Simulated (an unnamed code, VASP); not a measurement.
**One calculation of YH3O3, two programs**

```xyz
14
Lattice="6.2352 0.0000 0.0000 -3.1176 5.3998 0.0000 0.0000 0.0000 3.5294" Properties=species:S:1:pos:R:3 pbc="T T T"
O     1.4964    1.6826    0.8823
O    -0.7089    2.1373    2.6470
O     4.0298    0.4547    0.8823
O     1.6211    3.7172    2.6470
O     3.8265    3.2626    0.8823
O    -0.9122    4.9452    2.6470
H     1.1637    0.7757    0.8823
H    -0.0900    1.3956    2.6470
H     4.9816    0.6199    0.8823
H     1.9539    4.6241    2.6470
H     3.2076    4.0042    0.8823
H    -1.8640    4.7799    2.6470
Y     0.0000    3.5999    0.8823
Y     3.1176    1.7999    2.6470
```

Alike in both runs: task single point; functional r2SCAN; k mesh 5 × 5 × 7; no spin polarisation.

|  | VASP | unnamed code |
| --- | --- | --- |
| version | VASP 6.6.1 | unnamed code |
| potentials or method | VASP PAW PBE potentials, release 64 (O, H, Y_sv) | PAW plane waves |
| plane-wave cutoff (eV) | 520 | 500 |
| occupations | fermi-dirac, width 0.1 eV | fermi-dirac |
| valence electrons in the cell | 64 | 64 |

VASP gave:

| Quantity | Value |
| --- | --- |
| gap on the k mesh at the Fermi level (eV) | 3.75 |
| pressure (GPa) | 1.3 |
| traceless stress, the component that is largest in VASP (GPa) | 0.95 |
| rms of the force components (eV/Å) | 0.135 |

Task: What did the unnamed code give for the same quantities?

Result: gap on the k mesh at the Fermi level (eV): 3.82; pressure (GPa): 1.0; traceless stress, the component that is largest in VASP (GPa): 1.44; rms of the force components (eV/Å): 0.204.

VASP's potentials were made for PBE, not for r2SCAN. Atom by atom the forces differ by 0.093 eV/Å (rms over components). The unnamed code's warnings: structure snapped to symmetry.
